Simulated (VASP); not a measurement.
## TiCo: single point with PBE

Crystal: TiCo.

```xyz
2
Lattice="2.9712 0.0000 0.0000 0.0000 2.9712 0.0000 0.0000 0.0000 2.9712" Properties=species:S:1:pos:R:3 pbc="T T T"
Co    0.0000    0.0000    0.0000
Ti    1.4856    1.4856    1.4856
```

```yaml
Program: VASP 6.6.1
Task: single point
Functional: PBE
Potentials_or_basis: VASP PAW PBE potentials, release 64 (Co, Ti_sv)
Cutoff: 520 eV
k_mesh: 14 × 14 × 14
Occupations: gaussian, width 0.1 eV
Spin: no spin polarisation
Dipole_correction: no
k_mesh_for_the_DOS: 21 × 21 × 21
Occupations_for_the_DOS: tetrahedron
Further_INCAR_settings: ALGO = Normal; EDIFF = 1e-06
```

- Valence electrons inside the program's atomic spheres: Co 8.34; Ti 10.29

Levels at points of the mesh, in eV from the Fermi level:
| k point | band 6 | band 7 | band 8 | band 9 | band 10 | band 11 | band 12 | band 13 | band 14 |
| --- | --- | --- | --- | --- | --- | --- | --- | --- | --- |
| (0.00, 0.00, 0.00) | -3.82 | -3.82 | -1.48 | -1.48 | -1.48 | 0.78 | 0.78 | 2.74 | 2.74 |

Wall time 84 s on 1 thread of Intel Xeon 8481C, on a shared host, peak memory 0.24 GiB.

Caveat: the run has no spin polarisation. Spin polarisation is off, so any magnetic state and its effect on volume and gap are missing.
